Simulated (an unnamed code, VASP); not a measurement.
# Two plane-wave programs on InSb

```xyz
2
Lattice="4.0295 1.0074 1.0074 1.0074 4.0295 1.0074 1.0074 1.0074 4.0295" Properties=species:S:1:pos:R:3 pbc="T T T"
In    0.0000    0.0000    0.0000
Sb    3.0221    3.0221    3.0221
```

Alike in both runs: task single point; functional PBE; dispersion D3(BJ); k mesh 14 × 14 × 14; occupations gaussian, width 0.15 eV; no spin polarisation.

|  | VASP | unnamed code |
| --- | --- | --- |
| version | VASP 6.6.1 | unnamed code |
| potentials or method | VASP PAW PBE potentials, release 64 (In_d, Sb) | scalar-relativistic, plane waves, PAW |
| plane-wave cutoff (eV) | 520 | 420 |
| valence electrons in the cell | 18 | 28 |

```csv
,VASP,unnamed code,unnamed code less VASP
gap on the k mesh at the Fermi level (eV),none,none,-
pressure (GPa),0.5,0.3,-0.17
```

A gap of «none» marks a metal or a gap that the smearing closes. VASP's potentials hold 18 valence electrons a cell and the unnamed code's 28, so a difference there can come from the potentials and not from the codes.

Neither program's run includes spin-orbit coupling.

Run times:

- unnamed code: 4.8 s of wall time on 1 thread of an Intel Xeon at 2.7 GHz, started by `dft run input.yaml --threads 1 --pin off --max-ram 2560MiB --backend cpu --events-out ev --progress --plain --runs-dir out`.

Each run was timed once on a shared host, so it is rough. A time includes anything else that the run computed. The unnamed code was a development build.
